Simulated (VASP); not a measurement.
# AlInAsP3 (P4mm) in VASP: notebook

The runs below take AlInAsP3 through single point, relaxation of cell and atoms, with PBE.

Everything below comes from runs of VASP 6.6.1. Logs are shortened: lines on timing, memory, paths and dates and some standing lists are left out, and cuts for length are marked.

## Step 1: The cell of the first run

The structure is tetragonal, space group P4mm (No. 99). The conventional cell has a = 3.670 Å, b = 3.670 Å, c = 8.613 Å, α = 90.00°, β = 90.00°, γ = 90.00°. Within 3.2 Å of Al (site symmetry 4mm) lie 1 P at 2.42 Å and 4 In at 2.83 Å. Within 3.7 Å of In (site symmetry 4mm) lie 2 P at 2.75 to 3.54 Å and 4 Al at 2.83 Å and 4 As at 3.61 Å and 4 In at 3.67 Å. Within 3.2 Å of P (site symmetry 4mm) lie 1 Al at 2.42 Å and 1 As at 2.55 Å and 4 P at 2.60 Å. Within 3.1 Å of P (site symmetry 4mm) lie 5 P at 2.32 to 2.60 Å. P (site symmetry 4mm) has 1 P at 2.32 Å and 4 As at 2.61 Å and 1 In at 2.75 Å within 3.1 Å. Within 3.4 Å of As (site symmetry 4mm) lie 5 P at 2.55 to 2.61 Å.

The cell was generated, and may not be a known phase.

## Step 2: Single point, PBE

Contents of INCAR:

```
PREC = Accurate
ENCUT = 500
EDIFF = 1E-6
ISMEAR = 0
SIGMA = 0.1
LREAL = F
LASPH = T
NELM = 120
ALGO = Normal
ISIF = 2
LWAVE = F
LCHARG = F
GGA = PE
NBANDS = 27
GGA_COMPAT = F
```

Contents of KPOINTS:

```
regular mesh
0
Gamma
  4 4 4
```

Contents of POSCAR:

```
AlInAsP3
1.0
    3.6703160405      0.0000000000      0.0000000000
    0.0000000000      3.6703160405      0.0000000000
    0.0000000000      0.0000000000      8.6125177930
Al In P As
1 1 3 1
Direct
    0.0000000000      0.0000000000      0.7454752641
    0.5000000000      0.5000000000      0.6143999880
    0.0000000000      0.0000000000      0.0265741597
    0.5000000000      0.5000000000      1.0248601058
    0.5000000000      0.5000000000      0.2946099279
    0.0000000000      0.0000000000      0.3230993445
```

Potentials or basis: VASP PAW PBE potentials, release 64 (Al, In_d, P, As).

Launch:

```
$ cat potpaw_PBE.64/Al/POTCAR potpaw_PBE.64/In_d/POTCAR potpaw_PBE.64/P/POTCAR potpaw_PBE.64/As/POTCAR > POTCAR
$ mpirun -np 1 vasp_std > vasp.out
```

OUTCAR:

```text
PREC = Accurate
   ENCUT = 500
   EDIFF = 1E-6
   ISMEAR = 0
   LREAL = F
   LASPH = T
   NELM = 120
   ISIF = 2
   GGA = PE

 ion  position               nearest neighbor table
   1  0.000  0.000  0.745-   3 2.42   2 2.83   2 2.83   2 2.83   2 2.83
   2  0.500  0.500  0.614-   5 2.75   1 2.83   1 2.83   1 2.83   1 2.83
   3  0.000  0.000  0.027-   1 2.42   6 2.55   4 2.60   4 2.60   4 2.60   4 2.60
   4  0.500  0.500  0.025-   5 2.32   3 2.60   3 2.60   3 2.60   3 2.60
   5  0.500  0.500  0.295-   4 2.32   6 2.61   6 2.61   6 2.61   6 2.61   2 2.75
   6  0.000  0.000  0.323-   3 2.55   5 2.61   5 2.61   5 2.61   5 2.61

  LATTYP: Found a simple tetragonal cell.
 ALAT       =     3.6703160405
 C/A-ratio  =     2.3465330228

  Lattice vectors:

 A1 = (   3.6703160405,   0.0000000000,   0.0000000000)
 A2 = (   0.0000000000,   3.6703160405,   0.0000000000)
 A3 = (   0.0000000000,   0.0000000000,   8.6125177930)

Analysis of symmetry for initial positions (statically):
=====================================================================
 Subroutine PRICEL returns:
 Original cell was already a primitive cell.

 Routine SETGRP: Setting up the symmetry group for a
 simple tetragonal supercell.

 Subroutine GETGRP returns: Found  8 space group operations
 (whereof  8 operations were pure point group operations)
 out of a pool of 16 trial point group operations.

The static configuration has the point symmetry C_4v.

Analysis of symmetry for dynamics (positions and initial velocities):
=====================================================================
 Subroutine PRICEL returns:
 Original cell was already a primitive cell.

 Routine SETGRP: Setting up the symmetry group for a
 simple tetragonal supercell.

 Subroutine GETGRP returns: Found  8 space group operations
 (whereof  8 operations were pure point group operations)
 out of a pool of 16 trial point group operations.

The dynamic configuration has the point symmetry C_4v.

 Subroutine INISYM returns: Found  8 space group operations
 (whereof  8 operations are pure point group operations),
 and found     1 'primitive' translations

----------------------------------------------------------------------------------------

                                     Primitive cell
[... 91 lines left out ...]
   NELM   =    120;   NELMIN=  2; NELMDL= -5     # of ELM steps
   EDIFF  = 0.1E-05   stopping-criterion for ELM
   LREAL  =      F    real-space projection
   EDIFFG = 0.1E-04   stopping-criterion for IOM
   NSW    =      0    number of steps for IOM
   IBRION =     -1    ionic relax: 0-MD 1-quasi-New 2-CG
   NFREE  =      0    steps in history (QN), initial steepest desc. (CG)
   ISIF   =      2    stress and relaxation
   ISYM   =      2    0-nonsym 1-usesym 2-fastsym
   POTIM  = 0.5000    time-step for ionic-motion
   TEBEG  =    0.0;   TEEND  =   0.0 temperature during run
   PSTRESS=    0.0 pullay stress
   NELECT =      36.0000    total number of electrons
   NUPDOWN=      -1.0000    fix difference up-down
   EMIN   =  10.00;   EMAX   =-10.00  energy-range for DOS
   EFERMI =   0.00;   METHOD = LEGACY
   ISMEAR =     0;   SIGMA  =   0.10  broadening in eV -4-tet -1-fermi 0-gaus
   EFERMI_NEDOS =   21; number of points for ismear=-14 and -15
   IALGO  =     38    algorithm
   IMIX   =      4    mixing-type and parameters
     AMIX     =   0.40;   BMIX     =  1.00
     AMIX_MAG =   1.60;   BMIX_MAG =  1.00
  volume/ion in A,a.u.               =      19.34       130.49
  Fermi-wavevector in a.u.,A,eV,Ry     =   1.108315  2.094412 16.712889  1.228363
  Thomas-Fermi vector in A             =   2.244841
   LORBIT       =      0    0 simple, 1 ext, 2 COOP (PROOUT), +10 PAW based schemes
   GGA     = PE    functional components
   LHFCALC =     F    Hartree Fock is set to
   AEXX    =    0.0000 exact exchange contribution
   IVDW    =     0    specifies the selected vdW correction
   LEPSILON=     F    determine dielectric tensor
   LRPA    =     F    only Hartree local field effects (RPA)
 non-spin polarized calculation
 Gauss-broadening in eV      SIGMA  =   0.10
  energy-cutoff  :      500.00
  volume of cell :      116.02
 maximum number of plane-waves:      2980
 NGX is ok and might be reduce to    28

 number of electron      36.0000007 magnetization

 Free energy of the ion-electron system (eV)
  ---------------------------------------------------
  ext. energy  EPLUGINS =         0.00000000
  ---------------------------------------------------
  free energy    TOTEN  =       -25.83562158 eV

  energy without entropy =      -25.81474553  energy(sigma->0) =      -25.82518355

 E-fermi :   6.9759     XC(G=0): -10.2996

 val. band max:        6.8864317963   @ k =   0.5000   0.2500   0.0000
 cond. band min:       6.9796841677   @ k =   0.5000   0.0000   0.5000
 fundamental gap:      0.0932523714
 Fermi energy:         6.9758696778

 k-point     1 :       0.0000    0.0000    0.0000
  band No.  band energies     occupation
      1      -7.8684      2.00000
      2      -7.4961      2.00000
      3      -7.4246      2.00000
      4      -7.3843      2.00000
      5      -7.3843      2.00000
      6      -7.3823      2.00000
[... 529 lines left out ...]
     26      13.5672      0.00000
     27      13.5682      0.00000

------------------------ aborting loop because EDIFF is reached ----------------------------------------

  FORCE on cell =-STRESS in cart. coord.  units (eV):
  Direction    XX          YY          ZZ          XY          YZ          ZX
  --------------------------------------------------------------------------------------
  -------------------------------------------------------------------------------------
  Total        0.0006979      0.0006979      0.1119071      0.0000000      0.0000000     -0.0000000
  in kB        0.0096372      0.0096372      1.5453650      0.0000000      0.0000000     -0.0000000
  external PRESSURE =       0.5215465 kB  Pullay stress =       0.0000000 kB

 VOLUME and BASIS-vectors are now :
 -----------------------------------------------------------------------------
  energy-cutoff  :      500.00
  volume of cell :      116.02
      direct lattice vectors                 reciprocal lattice vectors
     3.670316040  0.000000000  0.000000000     0.272456102  0.000000000  0.000000000
     0.000000000  3.670316040  0.000000000     0.000000000  0.272456102  0.000000000
     0.000000000  0.000000000  8.612517793     0.000000000  0.000000000  0.116110065

 POSITION                                       TOTAL-FORCE (eV/Angst)
 -----------------------------------------------------------------------------------
      0.00000      0.00000      6.42042        -0.000000      0.000000     -0.003352
      1.83516      1.83516      5.29153         0.000000     -0.000000      0.008865
      0.00000      0.00000      0.22887        -0.000000      0.000000     -0.019030
      1.83516      1.83516      0.21411         0.000000     -0.000000      0.052290
      1.83516      1.83516      2.53733         0.000000      0.000000     -0.049709
      0.00000      0.00000      2.78270         0.000000      0.000000      0.010935
 -----------------------------------------------------------------------------------
    total drift:                                0.000000      0.000000      0.000370

  FREE ENERGIE OF THE ION-ELECTRON SYSTEM (eV)
  ---------------------------------------------------
  free  energy   TOTEN  =       -25.8356215807 eV

  energy  without entropy=      -25.8147455280  energy(sigma->0) =      -25.82518355
```

Run time: 35 s. Hardware: 1 thread of AMD EPYC 7R13 (Zen 3), shared host; peak memory 0.21 GiB.

Results:

```
Free energy            : -25.8356 eV
Pressure               : 0.1 GPa
Largest force          : 0.052 eV/Å
Band gap on the k mesh : zero (bands 18 and 19 overlap by 3.90 eV)
```

Forces in eV/Å, atoms in the order of the input:
```
Al   0.000  0.000 -0.003
In   0.000  0.000  0.009
P    0.000  0.000 -0.019
P    0.000  0.000  0.052
P    0.000  0.000 -0.050
As   0.000  0.000  0.011
```

Stress tensor (GPa, compression positive):
```
0.00 0.00 0.00
0.00 0.00 0.00
0.00 0.00 0.15
```

Levels at points of the mesh, in eV from the Fermi level:
```tsv
k point	band 15	band 16	band 17	band 18	band 19	band 20	band 21	band 22
(0.00, 0.00, 0.00)	-2.51	-2.51	-0.68	1.87	1.87	2.31	3.93	4.17
(0.50, 0.00, 0.00)	-1.51	-0.92	-0.69	-0.68	-0.28	0.02	0.05	1.45
(0.50, 0.50, 0.00)	-4.11	-2.39	-2.39	-1.36	-0.56	0.66	1.02	3.40
(0.00, 0.00, 0.50)	-2.56	-0.99	-0.18	0.62	2.14	2.14	2.36	3.57
(0.50, 0.00, 0.50)	-1.51	-0.78	-0.49	0.00	0.01	0.60	1.20	2.25
(0.50, 0.50, 0.50)	-3.70	-2.87	-2.06	-2.06	-1.90	1.79	1.79	2.65
```

Caveat: the k points lie up to 0.43 Å⁻¹ apart, too coarse for converged energies and pressures of a metal; spin-orbit coupling is left out, which moves the levels of the heavy elements.

## Step 3: Single point, PBE

This run uses another cell than the first one, of 20.05 Å³/atom.

Contents of INCAR:

```
PREC     = Accurate       # precision mode
ENCUT    = 500            # plane-wave cutoff, eV
EDIFF    = 1E-6           # SCF threshold, eV
ISMEAR   = 0              # smearing method
SIGMA    = 0.1            # smearing width, eV
LREAL    = F              # projectors in reciprocal space
LASPH    = T              # aspherical terms in the spheres
NELM     = 120            # most SCF steps
ALGO     = Normal         # electronic algorithm
ISIF     = 2              # what is computed and relaxed
LWAVE    = F              # write WAVECAR
LCHARG   = F              # write CHGCAR
GGA      = PE             # functional
NBANDS   = 27             # bands
GGA_COMPAT= F
```

Contents of KPOINTS:

```
Automatic mesh
0
Gamma
  6 6 2
```

Contents of POSCAR:

```
AlInAsP3
1.0
    3.4493020387      0.0000000000      0.0000000000
    0.0000000000      3.4493020387      0.0000000000
    0.0000000000      0.0000000000     10.1089387750
Al In P As
1 1 3 1
Direct
    0.0000000000      0.0000000000      0.7780514979
    0.5000000000      0.5000000000      0.5949385095
    0.0000000000      0.0000000000      0.0176170374
    0.5000000000      0.5000000000      0.0415534492
    0.5000000000      0.5000000000      0.2631065372
    0.0000000000      0.0000000000      0.3337517588
```

Potentials or basis: VASP PAW PBE potentials, release 64 (Al, In_d, P, As).

Launch:

```
$ cat potpaw_PBE.64/Al/POTCAR potpaw_PBE.64/In_d/POTCAR potpaw_PBE.64/P/POTCAR potpaw_PBE.64/As/POTCAR > POTCAR
$ mpirun -np 1 vasp_std > vasp.out
```

It took 46 s on 1 thread of AMD EPYC 7R13 (Zen 3), shared host; peak memory 0.24 GiB.

Results (log left out):

```
Free energy            : -26.0020 eV
Pressure               : 0.1 GPa
Largest force          : 0.042 eV/Å
Band gap on the k mesh : zero (bands 18 and 19 overlap by 2.40 eV)
```

Forces in eV/Å, atoms in the order of the input:
```
Al   0.000  0.000 -0.024
In   0.000  0.000  0.029
P    0.000  0.000  0.028
P    0.000  0.000  0.005
P    0.000  0.000 -0.042
As   0.000  0.000  0.004
```

Levels at points of the mesh, in eV from the Fermi level:
| k point | band 16 | band 17 | band 18 | band 19 | band 20 | band 21 |
| --- | --- | --- | --- | --- | --- | --- |
| (0.00, 0.00, 0.00) | -2.64 | -0.96 | 0.65 | 2.26 | 3.24 | 3.24 |
| (0.50, 0.00, 0.00) | -1.47 | -0.93 | 0.26 | 0.28 | 0.87 | 1.16 |
| (0.50, 0.50, 0.00) | -1.85 | -1.77 | -1.77 | -0.62 | -0.04 | 1.43 |
| (0.00, 0.00, 0.50) | -2.63 | -1.80 | 0.32 | 2.26 | 3.60 | 3.60 |
| (0.50, 0.00, 0.50) | -0.93 | -0.26 | 0.26 | 0.28 | 0.66 | 0.78 |
| (0.50, 0.50, 0.50) | -2.18 | -1.60 | -1.60 | -1.23 | 0.66 | 0.66 |

Caveat: spin-orbit coupling is left out, which moves the levels of the heavy elements.

[end of part 1 of 2]

The gap in the log of VASP goes by the Fermi energy; the results here count the filled bands.